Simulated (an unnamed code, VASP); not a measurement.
**C: VASP beside the unnamed code**

```xyz
8
Lattice="2.4315 0.0000 0.0000 -1.2157 2.1057 0.0000 0.0000 0.0000 8.5979" Properties=species:S:1:pos:R:3 pbc="T T T"
C     0.0000    0.0000    0.8619
C     0.0000    0.0000    5.1608
C     0.0000    0.0000    3.4371
C     0.0000    0.0000    7.7360
C     0.0000    1.4038    1.2885
C     1.2157    0.7019    5.5875
C     0.0000    1.4038    3.0104
C     1.2157    0.7019    7.3094
```

Change from the starting cell: mode 21 frozen in at +0.060 Å, strain +e along z and -e/2 along x and y +0.0467.

Alike in both runs: task single point; functional LDA; k mesh 12 × 12 × 4; occupations gaussian, width 0.05 eV; no spin polarisation.

|  | VASP | unnamed code |
| --- | --- | --- |
| version | VASP 6.6.1 | unnamed code |
| potentials or method | VASP PAW LDA potentials, release 64 (C), cutoff 520 eV | scalar-relativistic, plane waves, PAW |
| valence electrons in the cell | 32 | 32 |

The unnamed code gave:

- gap on the k mesh at the Fermi level (eV): 0.44
- least direct gap on the mesh (eV): 0.44
- pressure (GPa): 14.0
- traceless stress, the component that is largest in VASP (GPa): -45.61
- rms of the force components (eV/Å): 1.521

Q: Estimate VASP's values.

A: gap on the k mesh at the Fermi level (eV): 0.45; least direct gap on the mesh (eV): 0.45; pressure (GPa): 15.8; traceless stress, the component that is largest in VASP (GPa): -46.29; rms of the force components (eV/Å): 1.540.

LDA's correlation is that of Perdew and Zunger in VASP and of Perdew and Wang (1992) in the unnamed code. Atom by atom the forces differ by 0.019 eV/Å (rms over components).

Cost of the runs:

- unnamed code: 4.4 s of wall time on 2 threads of an Arm Neoverse N1, started by `dft run input.yaml --threads 2 --pin off --max-ram 4096MiB --backend cpu --events-out ev --progress --plain --runs-dir out`.

Each time is that of a single run on a shared host, so it is rough. A time includes anything else that the run computed. The unnamed code was a development build. These times show the scale of the cost.
